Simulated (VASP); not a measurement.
# Ba7Ti8O24 (a cell with a defect) in VASP: single point with PBE+D3(BJ)

Aim: the single point of Ba7Ti8O24 (a cell with a defect) with PBE+D3(BJ).

Program: VASP 6.6.1. These are calculated values, not measurements. Logs are shortened: lines on timing, memory, paths and dates and some standing lists are left out, and cuts for length are marked.

## (1) The cell of the first run

The cell holds a defect, 39 atoms: a = 8.071 Å, b = 8.071 Å, c = 8.071 Å, α = 90.00°, β = 90.00°, γ = 90.00°.

## (2) Single point, PBE+D3(BJ)

INCAR reads:

```
PREC = Accurate
ENCUT = 520
EDIFF = 1E-6
ISMEAR = 0
SIGMA = 0.05
LREAL = Auto
LASPH = True
NELM = 60
ALGO = Normal
ISIF = 2
LWAVE = False
LCHARG = False
GGA = PE
IVDW = 12
NBANDS = 180
```

KPOINTS reads:

```
Automatic mesh
0
Gamma
  2 2 2
```

POSCAR reads:

```
Ba7Ti8O24
1.0
    8.0708400000      0.0000000000      0.0000000000
    0.0000000000      8.0708400000      0.0000000000
    0.0000000000      0.0000000000      8.0708400000
Ba Ti O
7 8 24
Direct
    0.0000000000      0.0000000000      0.0000000000
    0.5000000000      0.0000000000      0.5000000000
    0.0000000000      0.5000000000      0.0000000000
    0.0000000000      0.5000000000      0.5000000000
    0.5000000000      0.0000000000      0.0000000000
    0.5000000000      0.5000000000      0.0000000000
    0.5000000000      0.5000000000      0.5000000000
    0.2446376714      0.2446376714      0.2553623286
    0.2446376714      0.2446376714      0.7446376714
    0.2446376714      0.7553623286      0.2553623286
    0.2446376714      0.7553623286      0.7446376714
    0.7553623286      0.2446376714      0.2553623286
    0.7553623286      0.2446376714      0.7446376714
    0.7553623286      0.7553623286      0.2553623286
    0.7553623286      0.7553623286      0.7446376714
    0.2492352539      0.2492352539      0.0000000000
    0.0000000000      0.2530855618      0.2469144382
    0.2530855618      0.0000000000      0.2469144382
    0.2530855618      0.2530855618      0.5000000000
    0.0000000000      0.2530855618      0.7530855618
    0.2530855618      0.0000000000      0.7530855618
    0.2492352539      0.7507647461      0.0000000000
    0.0000000000      0.7469144382      0.2469144382
    0.2492352539      0.5000000000      0.2507647461
    0.2530855618      0.7469144382      0.5000000000
    0.0000000000      0.7469144382      0.7530855618
    0.2492352539      0.5000000000      0.7492352539
    0.7507647461      0.2492352539      0.0000000000
    0.5000000000      0.2492352539      0.2507647461
    0.7469144382      0.0000000000      0.2469144382
    0.7469144382      0.2530855618      0.5000000000
    0.5000000000      0.2492352539      0.7492352539
    0.7469144382      0.0000000000      0.7530855618
    0.7507647461      0.7507647461      0.0000000000
    0.5000000000      0.7507647461      0.2507647461
    0.7507647461      0.5000000000      0.2507647461
    0.7469144382      0.7469144382      0.5000000000
    0.5000000000      0.7507647461      0.7492352539
    0.7507647461      0.5000000000      0.7492352539
```

Potentials or basis: VASP PAW PBE potentials, release 64 (Ba_sv, Ti_sv, O).

The run is started by

```bash
> cat potpaw_PBE.64/Ba_sv/POTCAR potpaw_PBE.64/Ti_sv/POTCAR potpaw_PBE.64/O/POTCAR > POTCAR
> mpirun -np 1 vasp_std > vasp.out
```

OUTCAR:

```text
PREC = Accurate
   ENCUT = 520
   EDIFF = 1E-6
   ISMEAR = 0
   LREAL = Auto
   LASPH = True
   NELM = 60
   ISIF = 2
   GGA = PE
   IVDW = 12
 IVDW          = 12

 ion  position               nearest neighbor table
   1  0.000  0.000  0.000-  16 2.84  22 2.84  28 2.84  34 2.84  21 2.85  17 2.85  23 2.85  26 2.85
                            18 2.85  30 2.85  33 2.85  20 2.85  12 3.47  13 3.47  14 3.47  15 3.47
   2  0.500  0.000  0.500-  29 2.84  32 2.84  35 2.84  38 2.84  18 2.85  30 2.85  31 2.85  19 2.85
                            33 2.85  21 2.85  37 2.85  25 2.85  12 3.47  13 3.47  14 3.47  15 3.47
   3  0.000  0.500  0.000-  17 2.82  20 2.82  23 2.82  26 2.82  16 2.85  24 2.85  22 2.85  27 2.85
                            28 2.85  34 2.85  36 2.85  39 2.85  12 3.52  13 3.52  14 3.52  15 3.52
   4  0.000  0.500  0.500-  24 2.84  27 2.84  36 2.84  39 2.84  17 2.85  25 2.85  26 2.85  19 2.85
                            31 2.85  20 2.85  37 2.85  23 2.85  12 3.47  13 3.47  14 3.47  15 3.47
   5  0.500  0.000  0.000-  18 2.82  21 2.82  30 2.82  33 2.82  28 2.85  29 2.85  16 2.85  32 2.85
                            22 2.85  34 2.85  35 2.85  38 2.85  12 3.52  13 3.52  14 3.52  15 3.52
   6  0.500  0.500  0.000-  16 2.86  22 2.86  24 2.86  27 2.86  28 2.86  29 2.86  32 2.86  34 2.86
                            35 2.86  36 2.86  38 2.86  39 2.86  12 3.57  13 3.57  14 3.57  15 3.57
   7  0.500  0.500  0.500-  19 2.82  25 2.82  31 2.82  37 2.82  29 2.85  24 2.85  32 2.85  35 2.85
                            36 2.85  27 2.85  38 2.85  39 2.85  12 3.52  13 3.52  14 3.52  15 3.52
   8  0.245  0.245  0.255-  17 1.98  18 1.98  19 1.98  16 2.06  24 2.06  29 2.06   1 3.47   2 3.47
                             4 3.47   3 3.52   5 3.52   7 3.52   6 3.57
   9  0.245  0.245  0.745-  19 1.98  20 1.98  21 1.98  16 2.06  27 2.06  32 2.06   1 3.47   2 3.47
[... 23 lines left out ...]
  26  0.000  0.747  0.753-  11 1.98  15 1.98   3 2.82   1 2.85   4 2.85
  27  0.249  0.500  0.749-   9 2.06  11 2.06   4 2.84   3 2.85   7 2.85   6 2.86
  28  0.751  0.249  0.000-  12 2.06  13 2.06   1 2.84   3 2.85   5 2.85   6 2.86
  29  0.500  0.249  0.251-   8 2.06  12 2.06   2 2.84   5 2.85   7 2.85   6 2.86
  30  0.747  0.000  0.247-  12 1.98  14 1.98   5 2.82   2 2.85   1 2.85
  31  0.747  0.253  0.500-  12 1.98  13 1.98   7 2.82   4 2.85   2 2.85
  32  0.500  0.249  0.749-   9 2.06  13 2.06   2 2.84   5 2.85   7 2.85   6 2.86
  33  0.747  0.000  0.753-  13 1.98  15 1.98   5 2.82   2 2.85   1 2.85
  34  0.751  0.751  0.000-  14 2.06  15 2.06   1 2.84   3 2.85   5 2.85   6 2.86
  35  0.500  0.751  0.251-  10 2.06  14 2.06   2 2.84   5 2.85   7 2.85   6 2.86
  36  0.751  0.500  0.251-  12 2.06  14 2.06   4 2.84   3 2.85   7 2.85   6 2.86
  37  0.747  0.747  0.500-  14 1.98  15 1.98   7 2.82   4 2.85   2 2.85
  38  0.500  0.751  0.749-  11 2.06  15 2.06   2 2.84   5 2.85   7 2.85   6 2.86
  39  0.751  0.500  0.749-  13 2.06  15 2.06   4 2.84   3 2.85   7 2.85   6 2.86

  LATTYP: Found a simple cubic cell.
 ALAT       =     8.0708400000

  Lattice vectors:

 A1 = (   8.0708400000,   0.0000000000,   0.0000000000)
 A2 = (   0.0000000000,   8.0708400000,   0.0000000000)
 A3 = (   0.0000000000,   0.0000000000,   8.0708400000)

Analysis of symmetry for initial positions (statically):
=====================================================================
 Subroutine PRICEL returns:
 Original cell was already a primitive cell.

 Routine SETGRP: Setting up the symmetry group for a
 simple cubic supercell.

 Subroutine GETGRP returns: Found 48 space group operations
 (whereof 16 operations were pure point group operations)
 out of a pool of 48 trial point group operations.

The static configuration has the point symmetry D_4h.
 The point group associated with its full space group is O_h .

Analysis of symmetry for dynamics (positions and initial velocities):
=====================================================================
 Subroutine PRICEL returns:
 Original cell was already a primitive cell.

 Routine SETGRP: Setting up the symmetry group for a
 simple cubic supercell.

 Subroutine GETGRP returns: Found 48 space group operations
 (whereof 16 operations were pure point group operations)
 out of a pool of 48 trial point group operations.

The dynamic configuration has the point symmetry D_4h.
 The point group associated with its full space group is O_h .

 Subroutine INISYM returns: Found 48 space group operations
 (whereof 16 operations are pure point group operations),
 and found     1 'primitive' translations

----------------------------------------------------------------------------------------

                                     Primitive cell

  volume of cell :     525.7221

  direct lattice vectors                    reciprocal lattice vectors
     8.070840000  0.000000000  0.000000000     0.123902840  0.000000000  0.000000000
[... 100 lines left out ...]
     0.061951420  0.000000000  0.000000000     0.500000000  0.000000000  0.000000000
     0.000000000  0.061951420  0.000000000     0.000000000  0.500000000  0.000000000
     0.000000000  0.000000000  0.061951420     0.000000000  0.000000000  0.500000000

  Length of vectors
     0.061951420  0.061951420  0.061951420

  Shift w.r.t. Gamma in fractional coordinates (k-lattice)
     0.000000000  0.000000000  0.000000000

 Subroutine IBZKPT returns following result:
 ===========================================

 Found      4 irreducible k-points:

 Following reciprocal coordinates:
            Coordinates               Weight
  0.000000  0.000000  0.000000      1.000000
  0.500000  0.000000  0.000000      3.000000
  0.500000  0.500000  0.000000      3.000000
  0.500000  0.500000  0.500000      1.000000
   k-points           NKPTS =      4   k-points in BZ     NKDIM =      4   number of bands    NBANDS=    180
   number of dos      NEDOS =    301   number of ions     NIONS =     39
   total plane-waves  NPLWV = 216000
   dimension x,y,z NGX =    60 NGY =   60 NGZ =   60
   dimension x,y,z NGXF=   120 NGYF=  120 NGZF=  120
   ions per type =               7   8  24
   NGX,Y,Z   is equivalent  to a cutoff of  12.36, 12.36, 12.36 a.u.
   NGXF,Y,Z  is equivalent  to a cutoff of  24.72, 24.72, 24.72 a.u.
 SYSTEM =  unknown system
   PREC   = accura    normal or accurate (medium, high low for compatibility)
   ISTART =      0    job   : 0-new  1-cont  2-samecut
   ICHARG =      2    charge: 1-file 2-atom 10-const
   ISPIN  =      1    spin polarized calculation?
   LNONCOLLINEAR =      F non collinear calculations
   LSORBIT =      F    spin-orbit coupling
   LASPH  =      T    aspherical Exc in radial PAW
   ENCUT  =  520.0 eV  38.22 Ry    6.18 a.u.  15.01 15.01 15.01*2*pi/ulx,y,z
   NELM   =     60;   NELMIN=  2; NELMDL= -5     # of ELM steps
   EDIFF  = 0.1E-05   stopping-criterion for ELM
   LREAL  =      T    real-space projection
   EDIFFG = 0.1E-04   stopping-criterion for IOM
   NSW    =      0    number of steps for IOM
   IBRION =     -1    ionic relax: 0-MD 1-quasi-New 2-CG
   NFREE  =      0    steps in history (QN), initial steepest desc. (CG)
   ISIF   =      2    stress and relaxation
   ISYM   =      2    0-nonsym 1-usesym 2-fastsym
   POTIM  = 0.5000    time-step for ionic-motion
   TEBEG  =    0.0;   TEEND  =   0.0 temperature during run
   PSTRESS=    0.0 pullay stress
   NELECT =     310.0000    total number of electrons
   NUPDOWN=      -1.0000    fix difference up-down
   EMIN   =  10.00;   EMAX   =-10.00  energy-range for DOS
   EFERMI =   0.00;   METHOD = LEGACY
   ISMEAR =     0;   SIGMA  =   0.05  broadening in eV -4-tet -1-fermi 0-gaus
   EFERMI_NEDOS =   21; number of points for ismear=-14 and -15
   IALGO  =     38    algorithm
   IMIX   =      4    mixing-type and parameters
     AMIX     =   0.40;   BMIX     =  1.00
     AMIX_MAG =   1.60;   BMIX_MAG =  1.00
  volume/ion in A,a.u.               =      13.48        90.97
  Fermi-wavevector in a.u.,A,eV,Ry     =   1.372809  2.594232 25.641587  1.884603
  Thomas-Fermi vector in A             =   2.498382
   LORBIT       =      0    0 simple, 1 ext, 2 COOP (PROOUT), +10 PAW based schemes
   GGA     = PE    functional components
   LHFCALC =     F    Hartree Fock is set to
   AEXX    =    0.0000 exact exchange contribution
   IVDW    =    12    specifies the selected vdW correction
   LEPSILON=     F    determine dielectric tensor
   LRPA    =     F    only Hartree local field effects (RPA)
 non-spin polarized calculation
 Gauss-broadening in eV      SIGMA  =   0.05
  energy-cutoff  :      520.00
  volume of cell :      525.72
 maximum number of plane-waves:     14328
   NGX = 31   NGY = 31   NGZ = 31

 number of electron     309.9999897 magnetization

 Free energy of the ion-electron system (eV)
  ---------------------------------------------------
  ext. energy  EPLUGINS =         0.00000000
  ---------------------------------------------------
  free energy    TOTEN  =      -309.71290112 eV

  energy without entropy =     -309.68403754  energy(sigma->0) =     -309.69846933

 E-fermi :   3.0493     XC(G=0): -10.7990

 val. band max:        2.9743506226   @ k =   0.0000   0.0000   0.0000
 cond. band min:       3.0497610464   @ k =   0.0000   0.0000   0.0000
 fundamental gap:      0.0754104238
 Fermi energy:         3.0493405529

 k-point     1 :       0.0000    0.0000    0.0000
  band No.  band energies     occupation
      1     -53.6632      2.00000
      2     -53.6623      2.00000
      3     -53.6623      2.00000
      4     -53.6623      2.00000
      5     -53.6614      2.00000
      6     -53.6614      2.00000
[... 669 lines left out ...]
    166       6.1156      0.00000
    167       6.1156      0.00000
 [bands above 167 left out]

------------------------ aborting loop because EDIFF is reached ----------------------------------------

 Edisp (eV)   -9.31579

 E8    (eV) :    -4.1721

  FORCE on cell =-STRESS in cart. coord.  units (eV):
  Direction    XX          YY          ZZ          XY          YZ          ZX
  --------------------------------------------------------------------------------------
  -------------------------------------------------------------------------------------
  Total     -15.72774   -15.72774   -15.72774     0.00000    -0.00000    -0.00000
  in kB     -47.93146   -47.93146   -47.93146     0.00000    -0.00000    -0.00000
  external pressure =      -47.93 kB  Pullay stress =        0.00 kB

 VOLUME and BASIS-vectors are now :
 -----------------------------------------------------------------------------
  energy-cutoff  :      520.00
  volume of cell :      525.72
      direct lattice vectors                 reciprocal lattice vectors
     8.070840000  0.000000000  0.000000000     0.123902840  0.000000000  0.000000000
     0.000000000  8.070840000  0.000000000     0.000000000  0.123902840  0.000000000
     0.000000000  0.000000000  8.070840000     0.000000000  0.000000000  0.123902840

 POSITION                                       TOTAL-FORCE (eV/Angst)
 -----------------------------------------------------------------------------------
      0.00000      0.00000      0.00000        -0.000000      0.000000     -0.000000
      4.03542      0.00000      4.03542        -0.000000      0.000000     -0.000000
      0.00000      4.03542      0.00000        -0.000000      0.000000     -0.000000
      0.00000      4.03542      4.03542        -0.000000      0.000000     -0.000000
      4.03542      0.00000      0.00000        -0.000000      0.000000     -0.000000
      4.03542      4.03542      0.00000        -0.000000      0.000000     -0.000000
[... 31 lines left out ...]
      4.03542      6.05930      6.04696        -0.000000      0.005502     -0.005502
      6.05930      4.03542      6.04696         0.005502      0.000000     -0.005502
 -----------------------------------------------------------------------------------
    total drift:                                0.000000     -0.000000      0.000000

  FREE ENERGIE OF THE ION-ELECTRON SYSTEM (eV)
  ---------------------------------------------------
  free  energy   TOTEN  =      -319.0286911885 eV

  energy  without entropy=     -318.9998276075  energy(sigma->0) =     -319.01425940
```

Wall time 28 min (1 thread of Intel Xeon 8481C, shared host); peak memory 0.63 GiB.

Results:

| Quantity | Value |
| --- | --- |
| Free energy | -319.0287 eV |
| Pressure | -4.8 GPa |
| Largest force | 0.038 eV/Å |
| Band gap on the k mesh | zero (bands 155 and 156 overlap by 0.49 eV) |
| Dispersion energy per atom | -0.239 eV |

Forces on the atoms (eV/Å):
```
Ba   0.000  0.000  0.000
Ba   0.000  0.000  0.000
Ba   0.000  0.000  0.000
Ba   0.000  0.000  0.000
Ba   0.000  0.000  0.000
Ba   0.000  0.000  0.000
Ba   0.000  0.000  0.000
Ti   0.015  0.015 -0.015
Ti   0.015  0.015  0.015
Ti   0.015 -0.015 -0.015
Ti   0.015 -0.015  0.015
Ti  -0.015  0.015 -0.015
Ti  -0.015  0.015  0.015
Ti  -0.015 -0.015 -0.015
Ti  -0.015 -0.015  0.015
O   -0.006 -0.006  0.000
O    0.000 -0.027  0.027
O   -0.027  0.000  0.027
O   -0.027 -0.027  0.000
O    0.000 -0.027 -0.027
O   -0.027  0.000 -0.027
O   -0.006  0.006  0.000
O    0.000  0.027  0.027
O   -0.006  0.000  0.006
O   -0.027  0.027  0.000
O    0.000  0.027 -0.027
O   -0.006  0.000 -0.006
O    0.006 -0.006  0.000
O    0.000 -0.006  0.006
O    0.027  0.000  0.027
O    0.027 -0.027  0.000
O    0.000 -0.006 -0.006
O    0.027  0.000 -0.027
O    0.006  0.006  0.000
O    0.000  0.006  0.006
O    0.006  0.000  0.006
O    0.027  0.027  0.000
O    0.000  0.006 -0.006
O    0.006  0.000 -0.006
```

Caveat: the k points lie up to 0.39 Å⁻¹ apart; spin-orbit coupling is left out, which moves the levels of the heavy elements; semilocal functionals often make such compounds metallic where correlation or magnetic order opens a gap, which also shifts bond lengths.

The gap in the log of VASP goes by the Fermi energy; the results here count the filled bands.